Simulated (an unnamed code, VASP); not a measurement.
# MoS2 in VASP and in the unnamed code

```
CELL_PARAMETERS angstrom
1.56312 0.90247 5.99153
-1.56312 0.90247 5.99153
0.00000 -1.80493 5.99153
ATOMIC_POSITIONS crystal
Mo 0.00009 0.00009 0.00009
S 0.24711 0.24711 0.24711
S 0.41980 0.41980 0.41980
```

Alike in both runs: functional LDA; k mesh 12 × 12 × 12; occupations fermi-dirac, width 0.05 eV; no spin polarisation.

The unnamed code relaxed the structure, and its values are those at the end. VASP's run is a single point on that final structure, the one shown.

```csv
,VASP,unnamed code
version,VASP 6.6.1,unnamed code
potentials or method,"VASP PAW LDA potentials, release 64 (Mo_sv, S)","PAW with the unnamed code's default frozen-core files, scalar-relativistic"
plane-wave cutoff (eV),520,420
valence electrons in the cell,26,26
```

```csv
,VASP,unnamed code,unnamed code less VASP
pressure (GPa),0.1,0.0,-0.13
rms of the force components (eV/Å),0.007,0.000,-0.0074
```

LDA's correlation is that of Perdew and Zunger in VASP and of Perdew and Wang (1992) in the unnamed code.

Run times:

- unnamed code: 52 s of wall time on 2 threads of an Arm Neoverse V1, started by `dft run input.yaml --threads 2 --pin off --max-ram 5120MiB --backend cpu --events-out ev --progress --plain --runs-dir out`.

Each time is that of a single run on a host shared with other jobs, which can slow it. The unnamed code's time covers its whole relaxation, of 7 steps. The unnamed code was a development build. These times show the scale of the cost.
